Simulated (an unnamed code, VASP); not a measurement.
One calculation of TiCo2, two programs

```
Ti Co
1.0
     0.00000    3.24374    3.24374
     3.24374    0.00000    3.24374
     3.24374    3.24374    0.00000
Ti Co
2 4
Direct
  0.50000 0.50000 0.50000
  0.75000 0.75000 0.75000
  0.12500 0.12500 0.12500
  0.62500 0.12500 0.12500
  0.12500 0.12500 0.62500
  0.12500 0.62500 0.12500
```

Alike in both runs: functional LDA; k mesh 10 × 10 × 10; occupations gaussian, width 0.1 eV; no spin polarisation.

The unnamed code relaxed the structure, and its values are those at the end. VASP's run is a single point on that final structure, the one shown.

|  | VASP | unnamed code |
| --- | --- | --- |
| version | VASP 6.6.1 | unnamed code |
| potentials or method | VASP PAW LDA potentials, release 64 (Ti_sv, Co) | scalar-relativistic, plane waves, PAW |
| plane-wave cutoff (eV) | 550 | 420 |
| valence electrons in the cell | 60 | 92 |

The unnamed code gave:

- gap on the k mesh at the Fermi level (eV): none
- pressure (GPa): 0.0

Task: Which values does VASP return?

Result: gap on the k mesh at the Fermi level (eV): none; pressure (GPa): -0.6.

LDA's correlation is that of Perdew and Zunger in VASP and of Perdew and Wang (1992) in the unnamed code. A gap of «none» marks a metal or a gap that the smearing closes. VASP's potentials hold 60 valence electrons a cell and the unnamed code's 92, so a difference there can come from the potentials and not from the codes.

How long it took:

|  | unnamed code | VASP |
| --- | --- | --- |
| wall time | 24 s | not given |
| run on | 4 threads | 4 cores (one MPI rank each) |
| processor | Intel Xeon at 2.5 GHz (Skylake/Cascade Lake) | Intel Xeon 6975P-C (Granite Rapids) |
| launch command | `dft run input.yaml --threads 4 --pin off --max-ram 12288MiB --backend cpu --events-out ev --progress --plain --runs-dir out` | `mpirun -np 4 vasp_std > vasp.out` |

Each run was timed once on a shared host, so it is rough. The unnamed code's time covers its whole relaxation, of 3 steps. The unnamed code was a development build.
